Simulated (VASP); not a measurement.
# BP (t.n4) in VASP: single point with PBE

Aim: the single point of BP (t.n4) with PBE.

All numbers are computed with VASP 6.6.1; they aren't measurements. Logs are shortened: lines on timing, memory, paths and dates and some standing lists are left out, and cuts for length are marked.

## Step 1: The cell of the first run

The cell holds a slab with vacuum, 26 atoms: a = 3.216 Å, b = 4.548 Å, c = 33.296 Å, α = 90.00°, β = 90.00°, γ = 90.00°.

## Step 2: Single point, PBE

INCAR

```
PREC = Accurate ; ENCUT = 420
EDIFF = 1E-6 ; ISMEAR = 0
SIGMA = 0.03 ; LREAL = F
LASPH = T ; NELM = 120
ALGO = Normal ; ISIF = 2
LWAVE = F ; LCHARG = T
LDIPOL = T ; IDIPOL = 3
DIPOL = 0.5 0.5 0.500 ; GGA = PE
LELF = T ; LVHAR = T
LVACPOTAV = T ; NBANDS = 71
GGA_COMPAT = F ; NELMDL = -8
```

KPOINTS

```
regular mesh
0
Gamma
  8 6 1
```

POSCAR

```
BP
1.0
    3.2160328030      0.0000000000      0.0000000000
    0.0000000000      4.5481571373      0.0000000000
    0.0000000000      0.0000000000     33.2961603925
B P
13 13
Direct
    0.0000000000      0.0520931588      0.2207595796
    0.5000000000      0.4961719641      0.2582286974
    0.0000000000     -0.0034694261      0.3071076269
    0.5000000000      0.4944790896      0.3550879945
    0.0000000000     -0.0052632856      0.4034306128
    0.5000000000      0.4944228401      0.4517061284
    0.0000000000     -0.0055129828      0.5000005734
    0.5000000000      0.4944228143      0.5482950197
    0.0000000000     -0.0052632367      0.5965705440
    0.5000000000      0.4944790870      0.6449131607
    0.0000000000     -0.0034694915      0.6928935476
    0.5000000000      0.4961719399      0.7417724474
    0.0000000000      0.0520929859      0.7792415839
    0.5000000000      0.2587506541      0.2062207458
    0.0000000000      0.7394586248      0.2583944266
    0.5000000000      0.2456341206      0.3065351449
    0.0000000000      0.7442720600      0.3551483882
    0.5000000000      0.2445973466      0.4033931913
    0.0000000000      0.7443898733      0.4517046717
    0.5000000000      0.2444396262      0.5000005857
    0.0000000000      0.7443898343      0.5482964857
    0.5000000000      0.2445973548      0.5966079688
    0.0000000000      0.7442720206      0.6448527954
    0.5000000000      0.2456340297      0.6934660215
    0.0000000000      0.7394585221      0.7416067460
    0.5000000000      0.2587504760      0.7937804222
```

Potentials or basis: VASP PAW PBE potentials, release 64 (B, P).

Launch:

```bash
> cat potpaw_PBE.64/B/POTCAR potpaw_PBE.64/P/POTCAR > POTCAR
> mpirun -np 1 vasp_std > vasp.out
```

OUTCAR:

```text
PREC = Accurate
   ENCUT = 420
   EDIFF = 1E-6
   ISMEAR = 0
   LREAL = F
   LASPH = T
   NELM = 120
   ISIF = 2
   GGA = PE
   NELMDL = -8

 ion  position               nearest neighbor table
   1  0.000  0.052  0.221-  15 1.90  14 1.92  14 1.92
   2  0.500  0.496  0.258-  15 1.95  15 1.95  16 1.97  14 2.04
   3  0.000  0.997  0.307-  16 1.97  16 1.97  17 1.97  15 2.00
   4  0.500  0.494  0.355-  17 1.97  17 1.97  18 1.97  16 1.97
   5  0.000  0.995  0.403-  18 1.97  18 1.97  19 1.97  17 1.97
   6  0.500  0.494  0.452-  19 1.97  19 1.97  20 1.97  18 1.97
   7  0.000  0.994  0.500-  20 1.97  20 1.97  19 1.97  21 1.97
   8  0.500  0.494  0.548-  21 1.97  21 1.97  20 1.97  22 1.97
   9  0.000  0.995  0.597-  22 1.97  22 1.97  21 1.97  23 1.97
  10  0.500  0.494  0.645-  23 1.97  23 1.97  22 1.97  24 1.97
  11  0.000  0.997  0.693-  24 1.97  24 1.97  23 1.97  25 2.00
  12  0.500  0.496  0.742-  25 1.95  25 1.95  24 1.97  26 2.04
  13  0.000  0.052  0.779-  25 1.90  26 1.92  26 1.92
  14  0.500  0.259  0.206-   1 1.92   1 1.92   2 2.04
  15  0.000  0.739  0.258-   1 1.90   2 1.95   2 1.95   3 2.00
  16  0.500  0.246  0.307-   3 1.97   3 1.97   2 1.97   4 1.97
  17  0.000  0.744  0.355-   3 1.97   4 1.97   4 1.97   5 1.97
  18  0.500  0.245  0.403-   5 1.97   5 1.97   4 1.97   6 1.97
  19  0.000  0.744  0.452-   6 1.97   6 1.97   7 1.97   5 1.97
  20  0.500  0.244  0.500-   7 1.97   7 1.97   8 1.97   6 1.97
  21  0.000  0.744  0.548-   8 1.97   8 1.97   7 1.97   9 1.97
  22  0.500  0.245  0.597-   9 1.97   9 1.97  10 1.97   8 1.97
  23  0.000  0.744  0.645-  11 1.97  10 1.97  10 1.97   9 1.97
  24  0.500  0.246  0.693-  11 1.97  11 1.97  12 1.97  10 1.97
  25  0.000  0.739  0.742-  13 1.90  12 1.95  12 1.95  11 2.00
  26  0.500  0.259  0.794-  13 1.92  13 1.92  12 2.04

  LATTYP: Found a simple orthorhombic cell.
 ALAT       =     3.2160328030
 B/A-ratio  =     1.4142135407
 C/A-ratio  =    10.3531781024

  Lattice vectors:

 A1 = (   3.2160328030,   0.0000000000,   0.0000000000)
 A2 = (   0.0000000000,   4.5481571373,   0.0000000000)
 A3 = (   0.0000000000,   0.0000000000,  33.2961603925)

Analysis of symmetry for initial positions (statically):
=====================================================================
 Subroutine PRICEL returns:
 Original cell was already a primitive cell.

 Routine SETGRP: Setting up the symmetry group for a
 simple orthorhombic supercell.

 Subroutine GETGRP returns: Found  4 space group operations
 (whereof  4 operations were pure point group operations)
 out of a pool of  8 trial point group operations.

The static configuration has the point symmetry C_2v.

Analysis of symmetry for dynamics (positions and initial velocities):
=====================================================================
 Subroutine PRICEL returns:
 Original cell was already a primitive cell.

 Routine SETGRP: Setting up the symmetry group for a
 simple orthorhombic supercell.

 Subroutine GETGRP returns: Found  4 space group operations
 (whereof  4 operations were pure point group operations)
 out of a pool of  8 trial point group operations.

The dynamic configuration has the point symmetry C_2v.

 Subroutine INISYM returns: Found  4 space group operations
 (whereof  4 operations are pure point group operations),
 and found     1 'primitive' translations

----------------------------------------------------------------------------------------

                                     Primitive cell

  volume of cell :     487.0237

  direct lattice vectors                    reciprocal lattice vectors
     3.216032803  0.000000000  0.000000000     0.310942102  0.000000000  0.000000000
     0.000000000  4.548157137  0.000000000     0.000000000  0.219869272  0.000000000
     0.000000000  0.000000000 33.296160392     0.000000000  0.000000000  0.030033493

  length of vectors
     3.216032803  4.548157137 33.296160392     0.310942102  0.219869272  0.030033493

  position of ions in fractional coordinates (direct lattice)
     0.000000000  0.052093159  0.220759580
     0.500000000  0.496171964  0.258228697
     0.000000000  0.996530574  0.307107627
     0.500000000  0.494479090  0.355087995
     0.000000000  0.994736714  0.403430613
     0.500000000  0.494422840  0.451706128
[... 18 lines left out ...]
     0.000000000  0.739458522  0.741606746
     0.500000000  0.258750476  0.793780422

  ion indices of the primitive-cell ions
   primitive index   ion index
                 1           1
                 2           2
                 3           3
                 4           4
                 5           5
                 6           6
[... 18 lines left out ...]
                25          25
                26          26

----------------------------------------------------------------------------------------

 KPOINTS: regular mesh

Automatic generation of k-mesh.
 Grid dimensions read from file:
 generate k-points for:    8    6    1

 Generating k-lattice:

  Cartesian coordinates                     Fractional coordinates (reciprocal lattice)
     0.038867763  0.000000000  0.000000000     0.125000000  0.000000000  0.000000000
     0.000000000  0.036644879  0.000000000     0.000000000  0.166666667  0.000000000
     0.000000000  0.000000000  0.030033493     0.000000000  0.000000000  1.000000000

  Length of vectors
     0.038867763  0.036644879  0.030033493

  Shift w.r.t. Gamma in fractional coordinates (k-lattice)
     0.000000000  0.000000000  0.000000000

 Subroutine IBZKPT returns following result:
 ===========================================

 Found     20 irreducible k-points:

 Following reciprocal coordinates:
            Coordinates               Weight
  0.000000  0.000000  0.000000      1.000000
  0.125000  0.000000  0.000000      2.000000
  0.250000  0.000000  0.000000      2.000000
  0.375000  0.000000  0.000000      2.000000
  0.500000  0.000000  0.000000      1.000000
  0.000000  0.166667  0.000000      2.000000
[... 12 lines left out ...]
  0.375000  0.500000  0.000000      2.000000
  0.500000  0.500000  0.000000      1.000000
   k-points           NKPTS =     20   k-points in BZ     NKDIM =     20   number of bands    NBANDS=     71
   number of dos      NEDOS =    301   number of ions     NIONS =     26
   total plane-waves  NPLWV = 161280
   dimension x,y,z NGX =    24 NGY =   30 NGZ =  224
   dimension x,y,z NGXF=    48 NGYF=   60 NGZF=  448
   ions per type =              13  13
   NGX,Y,Z   is equivalent  to a cutoff of  12.41, 10.97, 11.18 a.u.
   NGXF,Y,Z  is equivalent  to a cutoff of  24.81, 21.93, 22.37 a.u.
 SYSTEM =  unknown system
   PREC   = accura    normal or accurate (medium, high low for compatibility)
   ISTART =      0    job   : 0-new  1-cont  2-samecut
   ICHARG =      2    charge: 1-file 2-atom 10-const
   ISPIN  =      1    spin polarized calculation?
   LNONCOLLINEAR =      F non collinear calculations
   LSORBIT =      F    spin-orbit coupling
   LASPH  =      T    aspherical Exc in radial PAW
   ENCUT  =  420.0 eV  30.87 Ry    5.56 a.u.   5.37  7.60 55.64*2*pi/ulx,y,z
   NELM   =    120;   NELMIN=  2; NELMDL= -8     # of ELM steps
   EDIFF  = 0.1E-05   stopping-criterion for ELM
   LREAL  =      F    real-space projection
   EDIFFG = 0.1E-04   stopping-criterion for IOM
   NSW    =      0    number of steps for IOM
   IBRION =     -1    ionic relax: 0-MD 1-quasi-New 2-CG
   NFREE  =      0    steps in history (QN), initial steepest desc. (CG)
   ISIF   =      2    stress and relaxation
   ISYM   =      2    0-nonsym 1-usesym 2-fastsym
   POTIM  = 0.5000    time-step for ionic-motion
   TEBEG  =    0.0;   TEEND  =   0.0 temperature during run
   PSTRESS=    0.0 pullay stress
   NELECT =     104.0000    total number of electrons
   NUPDOWN=      -1.0000    fix difference up-down
   EMIN   =  10.00;   EMAX   =-10.00  energy-range for DOS
   EFERMI =   0.00;   METHOD = LEGACY
   ISMEAR =     0;   SIGMA  =   0.03  broadening in eV -4-tet -1-fermi 0-gaus
   EFERMI_NEDOS =   21; number of points for ismear=-14 and -15
   IALGO  =     38    algorithm
   IMIX   =      4    mixing-type and parameters
     AMIX     =   0.40;   BMIX     =  1.00
     AMIX_MAG =   1.60;   BMIX_MAG =  1.00
  volume/ion in A,a.u.               =      18.73       126.41
  Fermi-wavevector in a.u.,A,eV,Ry     =   0.978519  1.849133 13.027570  0.957499
  Thomas-Fermi vector in A             =   2.109301
   LORBIT       =      0    0 simple, 1 ext, 2 COOP (PROOUT), +10 PAW based schemes
   GGA     = PE    functional components
   LHFCALC =     F    Hartree Fock is set to
   AEXX    =    0.0000 exact exchange contribution
   IVDW    =     0    specifies the selected vdW correction
   LEPSILON=     F    determine dielectric tensor
   LRPA    =     F    only Hartree local field effects (RPA)
 non-spin polarized calculation
 Gauss-broadening in eV      SIGMA  =   0.03
  energy-cutoff  :      420.00
  volume of cell :      487.02
 maximum number of plane-waves:      9603
 NGX is ok and might be reduce to    24
   NGX = 11   NGY = 15   NGZ =111

 number of electron     103.9999985 magnetization

 dipolmoment           0.000000      0.000000     -0.002140 electrons x Angstroem

 Free energy of the ion-electron system (eV)
  ---------------------------------------------------
  ext. energy  EPLUGINS =         0.00000000
  ---------------------------------------------------
  free energy    TOTEN  =      -164.55386999 eV

  energy without entropy =     -164.55386999  energy(sigma->0) =     -164.55386999

 E-fermi :   2.7332     XC(G=0):  -7.3609

 val. band max:        2.5545437204   @ k =   0.0000   0.0000   0.0000
 cond. band min:       2.9225990429   @ k =   0.5000   0.0000   0.0000
 fundamental gap:      0.3680553225
 Fermi energy:         2.7332123493

 k-point     1 :       0.0000    0.0000    0.0000
  band No.  band energies     occupation
      1     -12.7943      2.00000
      2     -12.5808      2.00000
      3     -12.2472      2.00000
      4     -11.7914      2.00000
      5     -11.2133      2.00000
      6     -10.5321      2.00000
[... 1329 lines left out ...]
     63       7.1563      0.00000
     64       7.2277      0.00000
 [bands above 64 left out]

------------------------ aborting loop because EDIFF is reached ----------------------------------------

  FORCE on cell =-STRESS in cart. coord.  units (eV):
  Direction    XX          YY          ZZ          XY          YZ          ZX
  --------------------------------------------------------------------------------------
  -------------------------------------------------------------------------------------
  Total       -2.0836500      1.8149076     -0.3367452      0.0000000      0.0000000      0.0000000
  in kB       -6.8546498      5.9705593     -1.1078013      0.0000000      0.0000000      0.0000000
  external PRESSURE =      -0.6639640 kB  Pullay stress =       0.0000000 kB

 VOLUME and BASIS-vectors are now :
 -----------------------------------------------------------------------------
  energy-cutoff  :      420.00
  volume of cell :      487.02
      direct lattice vectors                 reciprocal lattice vectors
     3.216032803  0.000000000  0.000000000     0.310942102  0.000000000  0.000000000
     0.000000000  4.548157137  0.000000000     0.000000000  0.219869272  0.000000000
     0.000000000  0.000000000 33.296160392     0.000000000  0.000000000  0.030033493

 POSITION                                       TOTAL-FORCE (eV/Angst)
 -----------------------------------------------------------------------------------
      0.00000      0.23693      7.35045         0.000000      0.002860      0.002580
      1.60802      2.25667      8.59802         0.000000     -0.013713     -0.008977
      0.00000      4.53238     10.22550         0.000000     -0.007939     -0.008647
      1.60802      2.24897     11.82307        -0.000000     -0.004500     -0.006102
      0.00000      4.52422     13.43269         0.000000      0.000725     -0.000520
      1.60802      2.24871     15.04008         0.000000     -0.000727      0.001064
[... 18 lines left out ...]
      0.00000      3.36317     24.69266        -0.000000      0.012161     -0.012382
      1.60802      1.17684     26.42984         0.000000      0.002513     -0.011846
 -----------------------------------------------------------------------------------
    total drift:                               -0.000000      0.000220     -0.201388

  FREE ENERGIE OF THE ION-ELECTRON SYSTEM (eV)
  ---------------------------------------------------
  free  energy   TOTEN  =      -164.5538699925 eV

  energy  without entropy=     -164.5538699925  energy(sigma->0) =     -164.55386999

 vacuum level on the upper side and lower side of the slab         8.021         8.047
```

Wall time 21 min (1 thread of AMD EPYC 7R13 (Zen 3), shared host); peak memory 0.57 GiB.

Results:

```yaml
Free_energy: -164.5539 eV
Largest_force: 0.017 eV/Å
Band_gap_on_the_k_mesh: 0.37 eV, indirect (least direct gap 1.43 eV)
```

Forces in eV/Å, atoms in the order of the input:
```
B    0.000  0.003  0.003
B    0.000 -0.014 -0.009
B    0.000 -0.008 -0.009
B    0.000 -0.004 -0.006
B    0.000  0.001 -0.001
B    0.000 -0.001  0.001
B    0.000  0.001  0.000
B    0.000 -0.001 -0.001
B    0.000  0.001  0.001
B    0.000 -0.004  0.006
B    0.000 -0.008  0.009
B    0.000 -0.014  0.009
B    0.000  0.003 -0.003
P    0.000  0.003  0.012
P    0.000  0.012  0.012
P    0.000  0.005  0.010
P    0.000  0.002 -0.001
P    0.000  0.001  0.001
P    0.000 -0.001  0.000
P    0.000  0.001  0.000
P    0.000 -0.001  0.000
P    0.000  0.001 -0.001
P    0.000  0.002  0.001
P    0.000  0.005 -0.010
P    0.000  0.012 -0.012
P    0.000  0.003 -0.012
```
